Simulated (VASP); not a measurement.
# Sc2Ga4S (I4/mmm) in VASP: single point with PBE

Aim: the single point of Sc2Ga4S with PBE.

All numbers are computed with VASP 6.6.1; they aren't measurements. Logs are shortened: lines on timing, memory, paths and dates and some standing lists are left out, and cuts for length are marked.

## 1. The cell of the first run

It takes space group I4/mmm (No. 139, tetragonal). Conventional cell: a = 7.631 Å, b = 7.631 Å, c = 9.619 Å, α = 90.00°, β = 90.00°, γ = 90.00°. Within 3.7 Å of Sc (site symmetry -4m2) lie 4 Ga at 2.80 Å. Within 3.1 Å of Ga (site symmetry m2m) lie 1 S at 2.37 Å and 2 Sc at 2.80 Å and 1 Ga at 2.89 Å. Within 3.1 Å of S (site symmetry 4/mmm) lie 4 Ga at 2.37 Å.

The cell was generated, and may not be a known phase.

## 2. Single point, PBE

Input file INCAR:

```
PREC     = Accurate       # precision mode
ENCUT    = 520            # plane-wave cutoff, eV
EDIFF    = 1E-6           # SCF threshold, eV
ISMEAR   = 0              # smearing method
SIGMA    = 0.2            # smearing width, eV
LREAL    = False          # projectors in reciprocal space
LASPH    = True           # aspherical terms in the spheres
NELM     = 60             # most SCF steps
ALGO     = Fast           # electronic algorithm
ISIF     = 2              # what is computed and relaxed
LWAVE    = False          # write WAVECAR
LCHARG   = False          # write CHGCAR
GGA      = PE             # functional
NBANDS   = 49             # bands
```

Input file KPOINTS:

```
regular mesh
0
Gamma
  4 4 4
```

Input file POSCAR:

```
Sc2Ga4S
1.0
   -3.8156466628      3.8156466628      4.8097263967
    3.8156466628     -3.8156466628      4.8097263967
    3.8156466628      3.8156466628     -4.8097263967
Sc Ga S
2 4 1
Direct
    0.7500000000      0.2500000000      0.5000000000
    0.2500000000      0.7500000000      0.5000000000
    0.5000000000      0.8108887578      0.3108887578
    0.5000000000      0.1891112422      0.6891112422
    0.8108887578      0.5000000000      0.3108887578
    0.1891112422      0.5000000000      0.6891112422
    0.5000000000      0.5000000000      0.0000000000
```

Potentials or basis: VASP PAW PBE potentials, release 64 (Sc_sv, Ga_d, S).

Command:

```console
$ cat potpaw_PBE.64/Sc_sv/POTCAR potpaw_PBE.64/Ga_d/POTCAR potpaw_PBE.64/S/POTCAR > POTCAR
$ mpirun -np 1 vasp_std > vasp.out
```

OUTCAR:

```text
PREC = Accurate
   ENCUT = 520
   EDIFF = 1E-6
   ISMEAR = 0
   LREAL = False
   LASPH = True
   NELM = 60
   ISIF = 2
   GGA = PE

 ion  position               nearest neighbor table
   1  0.750  0.250  0.500-   3 2.80   4 2.80   5 2.80   6 2.80
   2  0.250  0.750  0.500-   3 2.80   4 2.80   5 2.80   6 2.80
   3  0.500  0.811  0.311-   7 2.37   2 2.80   1 2.80   4 2.89
   4  0.500  0.189  0.689-   7 2.37   2 2.80   1 2.80   3 2.89
   5  0.811  0.500  0.311-   7 2.37   2 2.80   1 2.80   6 2.89
   6  0.189  0.500  0.689-   7 2.37   2 2.80   1 2.80   5 2.89
   7  0.500  0.500  0.000-   3 2.37   4 2.37   5 2.37   6 2.37

  LATTYP: Found a body centered tetragonal cell.
 ALAT       =     7.6312933256
 C/A-ratio  =     1.2605271981

  Lattice vectors:

 A1 = (  -3.8156466628,   3.8156466628,   4.8097263967)
 A2 = (   3.8156466628,  -3.8156466628,   4.8097263967)
 A3 = (   3.8156466628,   3.8156466628,  -4.8097263967)

Analysis of symmetry for initial positions (statically):
=====================================================================
 Subroutine PRICEL returns:
 Original cell was already a primitive cell.

 Routine SETGRP: Setting up the symmetry group for a
 body centered tetragonal supercell.

 Subroutine GETGRP returns: Found 16 space group operations
 (whereof 16 operations were pure point group operations)
 out of a pool of 16 trial point group operations.

The static configuration has the point symmetry D_4h.

Analysis of symmetry for dynamics (positions and initial velocities):
=====================================================================
 Subroutine PRICEL returns:
 Original cell was already a primitive cell.

 Routine SETGRP: Setting up the symmetry group for a
 body centered tetragonal supercell.

 Subroutine GETGRP returns: Found 16 space group operations
 (whereof 16 operations were pure point group operations)
 out of a pool of 16 trial point group operations.

The dynamic configuration has the point symmetry D_4h.

 Subroutine INISYM returns: Found 16 space group operations
 (whereof 16 operations are pure point group operations),
 and found     1 'primitive' translations

----------------------------------------------------------------------------------------

                                     Primitive cell

  volume of cell :     280.1023

  direct lattice vectors                    reciprocal lattice vectors
    -3.815646663  3.815646663  4.809726397     0.000000000  0.131039387  0.103956017
     3.815646663 -3.815646663  4.809726397     0.131039387  0.000000000  0.103956017
     3.815646663  3.815646663 -4.809726397     0.131039387  0.131039387  0.000000000

  length of vectors
     7.228539750  7.228539750  7.228539750     0.167266776  0.167266776  0.185317678

  position of ions in fractional coordinates (direct lattice)
     0.750000000  0.250000000  0.500000000
     0.250000000  0.750000000  0.500000000
     0.500000000  0.810888758  0.310888758
     0.500000000  0.189111242  0.689111242
     0.810888758  0.500000000  0.310888758
     0.189111242  0.500000000  0.689111242
     0.500000000  0.500000000  0.000000000

  ion indices of the primitive-cell ions
   primitive index   ion index
                 1           1
                 2           2
                 3           3
                 4           4
                 5           5
                 6           6
                 7           7

----------------------------------------------------------------------------------------

 KPOINTS: regular mesh

Automatic generation of k-mesh.
 Grid dimensions read from file:
 generate k-points for:    4    4    4

 Generating k-lattice:

  Cartesian coordinates                     Fractional coordinates (reciprocal lattice)
     0.000000000  0.032759847  0.025989004     0.250000000  0.000000000  0.000000000
     0.032759847  0.000000000  0.025989004     0.000000000  0.250000000  0.000000000
     0.032759847  0.032759847  0.000000000     0.000000000  0.000000000  0.250000000

  Length of vectors
     0.041816694  0.041816694  0.046329420

  Shift w.r.t. Gamma in fractional coordinates (k-lattice)
     0.000000000  0.000000000  0.000000000

 Subroutine IBZKPT returns following result:
 ===========================================

 Found     13 irreducible k-points:

 Following reciprocal coordinates:
            Coordinates               Weight
  0.000000  0.000000  0.000000      1.000000
  0.250000  0.000000  0.000000      8.000000
  0.500000  0.000000  0.000000      4.000000
  0.250000  0.250000  0.000000      8.000000
  0.500000  0.250000 -0.000000     16.000000
 -0.250000  0.250000  0.000000      4.000000
  0.500000  0.500000  0.000000      2.000000
  0.250000  0.250000  0.250000      2.000000
 -0.250000  0.250000  0.250000      4.000000
  0.500000  0.500000  0.250000      4.000000
 -0.250000  0.500000  0.250000      8.000000
 -0.250000 -0.250000  0.250000      2.000000
  0.500000  0.500000  0.500000      1.000000
   k-points           NKPTS =     13   k-points in BZ     NKDIM =     13   number of bands    NBANDS=     49
   number of dos      NEDOS =    301   number of ions     NIONS =      7
   total plane-waves  NPLWV = 157464
   dimension x,y,z NGX =    54 NGY =   54 NGZ =   54
   dimension x,y,z NGXF=   108 NGYF=  108 NGZF=  108
   ions per type =               2   4   1
   NGX,Y,Z   is equivalent  to a cutoff of  12.42, 12.42, 12.42 a.u.
   NGXF,Y,Z  is equivalent  to a cutoff of  24.84, 24.84, 24.84 a.u.
 SYSTEM =  unknown system
   PREC   = accura    normal or accurate (medium, high low for compatibility)
   ISTART =      0    job   : 0-new  1-cont  2-samecut
   ICHARG =      2    charge: 1-file 2-atom 10-const
   ISPIN  =      1    spin polarized calculation?
   LNONCOLLINEAR =      F non collinear calculations
   LSORBIT =      F    spin-orbit coupling
   LASPH  =      T    aspherical Exc in radial PAW
   ENCUT  =  520.0 eV  38.22 Ry    6.18 a.u.  13.44 13.44 13.44*2*pi/ulx,y,z
   NELM   =     60;   NELMIN=  2; NELMDL= -5     # of ELM steps
   EDIFF  = 0.1E-05   stopping-criterion for ELM
   LREAL  =      F    real-space projection
   EDIFFG = 0.1E-04   stopping-criterion for IOM
   NSW    =      0    number of steps for IOM
   IBRION =     -1    ionic relax: 0-MD 1-quasi-New 2-CG
   NFREE  =      0    steps in history (QN), initial steepest desc. (CG)
   ISIF   =      2    stress and relaxation
   ISYM   =      2    0-nonsym 1-usesym 2-fastsym
   POTIM  = 0.5000    time-step for ionic-motion
   TEBEG  =    0.0;   TEEND  =   0.0 temperature during run
   PSTRESS=    0.0 pullay stress
   NELECT =      80.0000    total number of electrons
   NUPDOWN=      -1.0000    fix difference up-down
   EMIN   =  10.00;   EMAX   =-10.00  energy-range for DOS
   EFERMI =   0.00;   METHOD = LEGACY
   ISMEAR =     0;   SIGMA  =   0.20  broadening in eV -4-tet -1-fermi 0-gaus
   EFERMI_NEDOS =   21; number of points for ismear=-14 and -15
   IALGO  =     68    algorithm
   IMIX   =      4    mixing-type and parameters
     AMIX     =   0.40;   BMIX     =  1.00
     AMIX_MAG =   1.60;   BMIX_MAG =  1.00
  volume/ion in A,a.u.               =      40.01       270.03
  Fermi-wavevector in a.u.,A,eV,Ry     =   1.078117  2.037346 15.814548  1.162337
  Thomas-Fermi vector in A             =   2.214047
   LORBIT       =      0    0 simple, 1 ext, 2 COOP (PROOUT), +10 PAW based schemes
   GGA     = PE    functional components
   LHFCALC =     F    Hartree Fock is set to
   AEXX    =    0.0000 exact exchange contribution
   IVDW    =     0    specifies the selected vdW correction
   LEPSILON=     F    determine dielectric tensor
   LRPA    =     F    only Hartree local field effects (RPA)
 non-spin polarized calculation
 RMM-DIIS sequential band-by-band and
 Gauss-broadening in eV      SIGMA  =   0.20
  energy-cutoff  :      520.00
  volume of cell :      280.10
 maximum number of plane-waves:      7573
 NGX is ok and might be reduce to    54

 number of electron      80.0000010 magnetization

 Free energy of the ion-electron system (eV)
  ---------------------------------------------------
  ext. energy  EPLUGINS =         0.00000000
  ---------------------------------------------------
  free energy    TOTEN  =       -24.32481151 eV

  energy without entropy =      -24.15683971  energy(sigma->0) =      -24.24082561

 E-fermi :   0.7906     XC(G=0):  -7.0356

 val. band max:        0.7827451022   @ k =  -0.2500   0.5000   0.2500
 cond. band min:       0.8079103217   @ k =   0.5000   0.5000   0.0000
 fundamental gap:      0.0251652195
 Fermi energy:         0.7905704149

 k-point     1 :       0.0000    0.0000    0.0000
  band No.  band energies     occupation
      1     -49.6049      2.00000
      2     -49.6047      2.00000
      3     -28.3332      2.00000
      4     -28.3332      2.00000
      5     -28.3330      2.00000
      6     -28.3330      2.00000
[... 41 lines left out ...]
     48       2.3092      0.00000
     49       2.7574      0.00000

 k-point     2 :       0.2500    0.0000    0.0000
  band No.  band energies     occupation
      1     -49.6048      2.00000
      2     -49.6047      2.00000
      3     -28.3332      2.00000
      4     -28.3332      2.00000
      5     -28.3330      2.00000
      6     -28.3330      2.00000
[... 41 lines left out ...]
     48       2.1978      0.00000
     49       2.4513      0.00000

 k-point     3 :       0.5000    0.0000    0.0000
  band No.  band energies     occupation
      1     -49.6048      2.00000
      2     -49.6048      2.00000
      3     -28.3333      2.00000
      4     -28.3333      2.00000
      5     -28.3329      2.00000
      6     -28.3329      2.00000
[... 41 lines left out ...]
     48       2.2522      0.00000
     49       2.8947      0.00000

 k-point     4 :       0.2500    0.2500    0.0000
  band No.  band energies     occupation
      1     -49.6048      2.00000
      2     -49.6048      2.00000
      3     -28.3334      2.00000
      4     -28.3332      2.00000
      5     -28.3330      2.00000
      6     -28.3328      2.00000
[... 405 lines left out ...]
     48       2.2345      0.00000
     49       2.9392      0.00000

 k-point    12 :      -0.2500   -0.2500    0.2500
  band No.  band energies     occupation
      1     -49.6048      2.00000
      2     -49.6048      2.00000
      3     -28.3333      2.00000
      4     -28.3333      2.00000
      5     -28.3329      2.00000
      6     -28.3329      2.00000
[... 41 lines left out ...]
     48       2.4028      0.00000
     49       3.0576      0.00000

 k-point    13 :       0.5000    0.5000    0.5000
  band No.  band energies     occupation
      1     -49.6048      2.00000
      2     -49.6047      2.00000
      3     -28.3335      2.00000
      4     -28.3335      2.00000
      5     -28.3327      2.00000
      6     -28.3327      2.00000
[... 41 lines left out ...]
     48       1.8941      0.00000
     49       2.9054      0.00000

------------------------ aborting loop because EDIFF is reached ----------------------------------------

  FORCE on cell =-STRESS in cart. coord.  units (eV):
  Direction    XX          YY          ZZ          XY          YZ          ZX
  --------------------------------------------------------------------------------------
  -------------------------------------------------------------------------------------
  Total        0.5320797      0.5320797      0.0230682      0.0000000     -0.0000000     -0.0000000
  in kB        3.0434808      3.0434808      0.1319494      0.0000000     -0.0000000     -0.0000000
  external PRESSURE =       2.0729704 kB  Pullay stress =       0.0000000 kB

 VOLUME and BASIS-vectors are now :
 -----------------------------------------------------------------------------
  energy-cutoff  :      520.00
  volume of cell :      280.10
      direct lattice vectors                 reciprocal lattice vectors
    -3.815646663  3.815646663  4.809726397     0.000000000  0.131039387  0.103956017
     3.815646663 -3.815646663  4.809726397     0.131039387  0.000000000  0.103956017
     3.815646663  3.815646663 -4.809726397     0.131039387  0.131039387  0.000000000

 POSITION                                       TOTAL-FORCE (eV/Angst)
 -----------------------------------------------------------------------------------
     -0.00000      3.81565      2.40486         0.000000     -0.000000     -0.000000
      3.81565     -0.00000      2.40486         0.000000     -0.000000      0.000000
      2.37248      0.00000      4.80973         0.014700     -0.000000     -0.000000
      1.44316      3.81565      0.00000        -0.014700     -0.000000     -0.000000
      0.00000      2.37248      4.80973         0.000000      0.014700     -0.000000
      3.81565      1.44316      0.00000         0.000000     -0.014700     -0.000000
      0.00000      0.00000      4.80973         0.000000     -0.000000     -0.000000
 -----------------------------------------------------------------------------------
    total drift:                               -0.000000     -0.000000      0.000000

  FREE ENERGIE OF THE ION-ELECTRON SYSTEM (eV)
  ---------------------------------------------------
  free  energy   TOTEN  =       -24.3248115102 eV

  energy  without entropy=      -24.1568397141  energy(sigma->0) =      -24.24082561
```

Run time: 18 min. Hardware: 1 thread of Oxide Virtual Turin-like, shared host; peak memory 0.45 GiB.

Results:

```yaml
Free_energy: -24.3248 eV
Pressure: 0.2 GPa
Largest_force: 0.015 eV/Å
Band_gap_on_the_k_mesh: zero (bands 40 and 41 overlap by 0.44 eV)
```

Forces in eV/Å, atoms in the order of the input:
```
Sc   0.000  0.000  0.000
Sc   0.000  0.000  0.000
Ga   0.015  0.000  0.000
Ga  -0.015  0.000  0.000
Ga   0.000  0.015  0.000
Ga   0.000 -0.015  0.000
S    0.000  0.000  0.000
```

The gap in the log of VASP goes by the Fermi energy; the results here count the filled bands.